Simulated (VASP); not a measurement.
# TiN in VASP: single point with PBE

Aim: the single point of TiN with PBE.

Everything below comes from runs of VASP 6.6.1. Logs are shortened: lines on timing, memory, paths and dates and some standing lists are left out, and cuts for length are marked.

### 1 The cell of the first run

The cell holds a slab with vacuum, 10 atoms: a = 3.003 Å, b = 4.247 Å, c = 20.006 Å, α = 90.00°, β = 90.00°, γ = 90.00°.

### 2 Single point, PBE

File INCAR:

```
SYSTEM = TiN
ALGO = Normal
DIPOL = 0.5 0.5 0.500
EDIFF = 1E-6
ENCUT = 520
GGA = PE
GGA_COMPAT = .FALSE.
IDIPOL = 3
ISIF = 2
ISMEAR = 1
LASPH = .TRUE.
LCHARG = .TRUE.
LDIPOL = .TRUE.
LELF = .TRUE.
LREAL = .FALSE.
LVACPOTAV = .TRUE.
LVHAR = .TRUE.
LWAVE = .FALSE.
NBANDS = 54
NELM = 120
NELMDL = -8
PREC = Accurate
SIGMA = 0.1
```

File KPOINTS:

```
k-points
0
G
  14 10 1
  0 0 0
```

File POSCAR:

```
TiN
1.0
    3.0027756172      0.0000000000      0.0000000000
    0.0000000000      4.2465660722      0.0000000000
    0.0000000000      0.0000000000     20.0055118956
Ti N
5 5
Direct
    0.0000000000      0.0000000000      0.3596252841
    0.5000000000      0.5000000000      0.4194853199
    0.0000000000      0.0000000000      0.5000009952
    0.5000000000      0.5000000000      0.5805166938
    0.0000000000      0.0000000000      0.6403767395
    0.0000000000      0.5000000000      0.3516993935
    0.5000000000      0.0000000000      0.4240619319
    0.0000000000      0.5000000000      0.5000010022
    0.5000000000      0.0000000000      0.5759400921
    0.0000000000      0.5000000000      0.6483026319
```

Potentials or basis: VASP PAW PBE potentials, release 64 (Ti_sv, N).

On the command line:

```console
$ cat potpaw_PBE.64/Ti_sv/POTCAR potpaw_PBE.64/N/POTCAR > POTCAR
$ mpirun -np 1 vasp_std > vasp.out
```

OUTCAR:

```text
SYSTEM = TiN
   EDIFF = 1E-6
   ENCUT = 520
   GGA = PE
   ISIF = 2
   ISMEAR = 1
   LASPH = .TRUE.
   LREAL = .FALSE.
   NELM = 120
   NELMDL = -8
   PREC = Accurate

 ion  position               nearest neighbor table
   1  0.000  0.000  0.360-   7 1.98   7 1.98   6 2.13   6 2.13   3 2.81   2 2.86   2 2.86   2 2.86
                             2 2.86
   2  0.500  0.500  0.419-   6 2.02   6 2.02   7 2.13   7 2.13   8 2.20   8 2.20   1 2.86   1 2.86
                             1 2.86   1 2.86
   3  0.000  0.000  0.500-   8 2.12   8 2.12   7 2.14   7 2.14   9 2.14   9 2.14   1 2.81   5 2.81

   4  0.500  0.500  0.581-  10 2.02  10 2.02   9 2.13   9 2.13   8 2.20   8 2.20   5 2.86   5 2.86
                             5 2.86   5 2.86
   5  0.000  0.000  0.640-   9 1.98   9 1.98  10 2.13  10 2.13   3 2.81   4 2.86   4 2.86   4 2.86
                             4 2.86
   6  0.000  0.500  0.352-   2 2.02   2 2.02   1 2.13   1 2.13
   7  0.500  0.000  0.424-   1 1.98   1 1.98   2 2.13   2 2.13   3 2.14   3 2.14
   8  0.000  0.500  0.500-   3 2.12   3 2.12   2 2.20   2 2.20   4 2.20   4 2.20
   9  0.500  0.000  0.576-   5 1.98   5 1.98   4 2.13   4 2.13   3 2.14   3 2.14
  10  0.000  0.500  0.648-   4 2.02   4 2.02   5 2.13   5 2.13

  LATTYP: Found a simple orthorhombic cell.
 ALAT       =     3.0027756172
 B/A-ratio  =     1.4142135855
 C/A-ratio  =     6.6623399301

  Lattice vectors:

 A1 = (   3.0027756172,   0.0000000000,   0.0000000000)
 A2 = (   0.0000000000,   4.2465660722,   0.0000000000)
 A3 = (   0.0000000000,   0.0000000000,  20.0055118956)

Analysis of symmetry for initial positions (statically):
=====================================================================
 Subroutine PRICEL returns:
 Original cell was already a primitive cell.

 Routine SETGRP: Setting up the symmetry group for a
 simple orthorhombic supercell.

 Subroutine GETGRP returns: Found  8 space group operations
 (whereof  8 operations were pure point group operations)
 out of a pool of  8 trial point group operations.

The static configuration has the point symmetry D_2h.

Analysis of symmetry for dynamics (positions and initial velocities):
=====================================================================
 Subroutine PRICEL returns:
 Original cell was already a primitive cell.

 Routine SETGRP: Setting up the symmetry group for a
 simple orthorhombic supercell.

 Subroutine GETGRP returns: Found  8 space group operations
 (whereof  8 operations were pure point group operations)
 out of a pool of  8 trial point group operations.

The dynamic configuration has the point symmetry D_2h.

 Subroutine INISYM returns: Found  8 space group operations
 (whereof  8 operations are pure point group operations),
 and found     1 'primitive' translations

----------------------------------------------------------------------------------------

                                     Primitive cell

  volume of cell :     255.1000

  direct lattice vectors                    reciprocal lattice vectors
     3.002775617  0.000000000  0.000000000     0.333025216  0.000000000  0.000000000
     0.000000000  4.246566072  0.000000000     0.000000000  0.235484385  0.000000000
     0.000000000  0.000000000 20.005511896     0.000000000  0.000000000  0.049986224

  length of vectors
     3.002775617  4.246566072 20.005511896     0.333025216  0.235484385  0.049986224

  position of ions in fractional coordinates (direct lattice)
     0.000000000  0.000000000  0.359625284
     0.500000000  0.500000000  0.419485320
     0.000000000  0.000000000  0.500000995
     0.500000000  0.500000000  0.580516694
     0.000000000  0.000000000  0.640376739
     0.000000000  0.500000000  0.351699393
     0.500000000  0.000000000  0.424061932
     0.000000000  0.500000000  0.500001002
     0.500000000  0.000000000  0.575940092
     0.000000000  0.500000000  0.648302632

  ion indices of the primitive-cell ions
   primitive index   ion index
                 1           1
                 2           2
                 3           3
                 4           4
                 5           5
                 6           6
                 7           7
                 8           8
                 9           9
                10          10

----------------------------------------------------------------------------------------

 KPOINTS: k-points

Automatic generation of k-mesh.
 Grid dimensions read from file:
 generate k-points for:   14   10    1

 Generating k-lattice:

  Cartesian coordinates                     Fractional coordinates (reciprocal lattice)
     0.023787515  0.000000000  0.000000000     0.071428571  0.000000000  0.000000000
     0.000000000  0.023548439  0.000000000     0.000000000  0.100000000  0.000000000
     0.000000000  0.000000000  0.049986224     0.000000000  0.000000000  1.000000000

  Length of vectors
     0.023787515  0.023548439  0.049986224

  Shift w.r.t. Gamma in fractional coordinates (k-lattice)
     0.000000000  0.000000000  0.000000000

 Subroutine IBZKPT returns following result:
 ===========================================

 Found     48 irreducible k-points:

 Following reciprocal coordinates:
            Coordinates               Weight
  0.000000  0.000000  0.000000      1.000000
  0.071429  0.000000  0.000000      2.000000
  0.142857  0.000000  0.000000      2.000000
  0.214286  0.000000  0.000000      2.000000
  0.285714  0.000000  0.000000      2.000000
  0.357143  0.000000  0.000000      2.000000
[... 16 lines left out ...]
  0.428571  0.200000  0.000000      4.000000
  0.500000  0.200000  0.000000      2.000000
 [... further k-points ...]
   k-points           NKPTS =     48   k-points in BZ     NKDIM =     48   number of bands    NBANDS=     54
   number of dos      NEDOS =    301   number of ions     NIONS =     10
   total plane-waves  NPLWV = 115200
   dimension x,y,z NGX =    24 NGY =   32 NGZ =  150
   dimension x,y,z NGXF=    48 NGYF=   64 NGZF=  300
   ions per type =               5   5
   NGX,Y,Z   is equivalent  to a cutoff of  13.29, 12.53, 12.47 a.u.
   NGXF,Y,Z  is equivalent  to a cutoff of  26.57, 25.05, 24.93 a.u.
 SYSTEM =  TiN
   PREC   = accura    normal or accurate (medium, high low for compatibility)
   ISTART =      0    job   : 0-new  1-cont  2-samecut
   ICHARG =      2    charge: 1-file 2-atom 10-const
   ISPIN  =      1    spin polarized calculation?
   LNONCOLLINEAR =      F non collinear calculations
   LSORBIT =      F    spin-orbit coupling
   LASPH  =      T    aspherical Exc in radial PAW
   ENCUT  =  520.0 eV  38.22 Ry    6.18 a.u.   5.58  7.90 37.20*2*pi/ulx,y,z
   NELM   =    120;   NELMIN=  2; NELMDL= -8     # of ELM steps
   EDIFF  = 0.1E-05   stopping-criterion for ELM
   LREAL  =      F    real-space projection
   EDIFFG = 0.1E-04   stopping-criterion for IOM
   NSW    =      0    number of steps for IOM
   IBRION =     -1    ionic relax: 0-MD 1-quasi-New 2-CG
   NFREE  =      0    steps in history (QN), initial steepest desc. (CG)
   ISIF   =      2    stress and relaxation
   ISYM   =      2    0-nonsym 1-usesym 2-fastsym
   POTIM  = 0.5000    time-step for ionic-motion
   TEBEG  =    0.0;   TEEND  =   0.0 temperature during run
   PSTRESS=    0.0 pullay stress
   NELECT =      85.0000    total number of electrons
   NUPDOWN=      -1.0000    fix difference up-down
   EMIN   =  10.00;   EMAX   =-10.00  energy-range for DOS
   EFERMI =   0.00;   METHOD = LEGACY
   ISMEAR =     1;   SIGMA  =   0.10  broadening in eV -4-tet -1-fermi 0-gaus
   EFERMI_NEDOS =   21; number of points for ismear=-14 and -15
   IALGO  =     38    algorithm
   IMIX   =      4    mixing-type and parameters
     AMIX     =   0.40;   BMIX     =  1.00
     AMIX_MAG =   1.60;   BMIX_MAG =  1.00
  volume/ion in A,a.u.               =      25.51       172.15
  Fermi-wavevector in a.u.,A,eV,Ry     =   1.134952  2.144749 17.525896  1.288117
  Thomas-Fermi vector in A             =   2.271657
   LORBIT       =      0    0 simple, 1 ext, 2 COOP (PROOUT), +10 PAW based schemes
   GGA     = PE    functional components
   LHFCALC =     F    Hartree Fock is set to
   AEXX    =    0.0000 exact exchange contribution
   IVDW    =     0    specifies the selected vdW correction
   LEPSILON=     F    determine dielectric tensor
   LRPA    =     F    only Hartree local field effects (RPA)
 non-spin polarized calculation
 Methfessel and Paxton  Order N= 1 SIGMA  =   0.10
  energy-cutoff  :      520.00
  volume of cell :      255.10
 maximum number of plane-waves:      6914
 NGX is ok and might be reduce to    24
   NGX = 11   NGY = 15   NGZ = 75

 number of electron      84.9999964 magnetization

 dipolmoment           0.000000      0.000000     -0.001313 electrons x Angstroem

 Free energy of the ion-electron system (eV)
  ---------------------------------------------------
  ext. energy  EPLUGINS =         0.00000000
  ---------------------------------------------------
  free energy    TOTEN  =       -93.91076909 eV

  energy without entropy =      -93.91477731  energy(sigma->0) =      -93.91210517

 E-fermi :   2.2817     XC(G=0):  -5.7800

 val. band max:        2.2709922045   @ k =   0.4286   0.5000   0.0000
 cond. band min:       2.2843614909   @ k =   0.5000   0.4000   0.0000
 fundamental gap:      0.0133692863
 Fermi energy:         2.2817282340

 k-point     1 :       0.0000    0.0000    0.0000
  band No.  band energies     occupation
      1     -55.4562      2.00000
      2     -55.3617      2.00000
      3     -55.3457      2.00000
      4     -55.2060      2.00000
      5     -55.1926      2.00000
      6     -31.9672      2.00000
[... 46 lines left out ...]
     53       4.0449     -0.00000
     54       4.1163     -0.00000

 k-point     2 :       0.0714    0.0000    0.0000
  band No.  band energies     occupation
      1     -55.4539      2.00000
      2     -55.3593      2.00000
      3     -55.3441      2.00000
      4     -55.2053      2.00000
      5     -55.1919      2.00000
      6     -31.9653      2.00000
[... 46 lines left out ...]
     53       4.1457     -0.00000
     54       4.4346      0.00000

 k-point     3 :       0.1429    0.0000    0.0000
  band No.  band energies     occupation
      1     -55.4472      2.00000
      2     -55.3525      2.00000
      3     -55.3394      2.00000
      4     -55.2033      2.00000
      5     -55.1898      2.00000
      6     -31.9610      2.00000
[... 46 lines left out ...]
     53       4.1943     -0.00000
     54       4.4140      0.00000
[... 1084 lines left out ...]
 k-point    23 :       0.4286    0.2000    0.0000
  band No.  band energies     occupation
      1     -55.4093      2.00000
      2     -55.3176      2.00000
      3     -55.3079      2.00000
      4     -55.1945      2.00000
      5     -55.1802      2.00000
      6     -31.9756      2.00000
[... 46 lines left out ...]
     53       4.5526      0.00000
     54       4.7714      0.00000

 k-point    24 :       0.5000    0.2000    0.0000
  band No.  band energies     occupation
      1     -55.4072      2.00000
      2     -55.3158      2.00000
      3     -55.3056      2.00000
      4     -55.1936      2.00000
      5     -55.1793      2.00000
      6     -31.9808      2.00000
[... 46 lines left out ...]
     53       4.6284      0.00000
     54       4.7861      0.00000

 [... further k-points ...]

------------------------ aborting loop because EDIFF is reached ----------------------------------------

  FORCE on cell =-STRESS in cart. coord.  units (eV):
  Direction    XX          YY          ZZ          XY          YZ          ZX
  --------------------------------------------------------------------------------------
  -------------------------------------------------------------------------------------
  Total        7.5504737     -9.4848976      0.2604856      0.0000000      0.0000000      0.0000000
  in kB       47.4213974    -59.5707122      1.6360019      0.0000000      0.0000000      0.0000000
  external PRESSURE =      -3.5044376 kB  Pullay stress =       0.0000000 kB

 VOLUME and BASIS-vectors are now :
 -----------------------------------------------------------------------------
  energy-cutoff  :      520.00
  volume of cell :      255.10
      direct lattice vectors                 reciprocal lattice vectors
     3.002775617  0.000000000  0.000000000     0.333025216  0.000000000  0.000000000
     0.000000000  4.246566072  0.000000000     0.000000000  0.235484385  0.000000000
     0.000000000  0.000000000 20.005511896     0.000000000  0.000000000  0.049986224

 POSITION                                       TOTAL-FORCE (eV/Angst)
 -----------------------------------------------------------------------------------
      0.00000      0.00000      7.19449        -0.000000      0.000000     -0.045981
      1.50139      2.12328      8.39202        -0.000000     -0.000000      0.017026
      0.00000      0.00000     10.00278        -0.000000     -0.000000     -0.000000
      1.50139      2.12328     11.61353        -0.000000     -0.000000     -0.017026
      0.00000      0.00000     12.81106         0.000000      0.000000      0.045981
      0.00000      2.12328      7.03593        -0.000000      0.000000     -0.031768
      1.50139      0.00000      8.48358        -0.000000     -0.000000      0.013963
      0.00000      2.12328     10.00278        -0.000000     -0.000000     -0.000000
      1.50139      0.00000     11.52198        -0.000000     -0.000000     -0.013963
      0.00000      2.12328     12.96963        -0.000000     -0.000000      0.031768
 -----------------------------------------------------------------------------------
    total drift:                                0.000000      0.000000     -0.439406

  FREE ENERGIE OF THE ION-ELECTRON SYSTEM (eV)
  ---------------------------------------------------
  free  energy   TOTEN  =       -93.9107690929 eV

  energy  without entropy=      -93.9147773096  energy(sigma->0) =      -93.91210517

 vacuum level on the upper side and lower side of the slab         5.343         5.361
```

Run time: 42 min. Hardware: 1 thread of Intel Xeon 8259CL, shared host; peak memory 0.63 GiB.

Results:

```yaml
Free_energy: -93.9108 eV
Largest_force: 0.046 eV/Å
Band_gap_on_the_k_mesh: zero (an odd number of electrons rules out a gap without spin polarisation)
```

Forces in eV/Å, atoms in the order of the input:
```
Ti   0.000  0.000 -0.046
Ti   0.000  0.000  0.017
Ti   0.000  0.000  0.000
Ti   0.000  0.000 -0.017
Ti   0.000  0.000  0.046
N    0.000  0.000 -0.032
N    0.000  0.000  0.014
N    0.000  0.000  0.000
N    0.000  0.000 -0.014
N    0.000  0.000  0.032
```
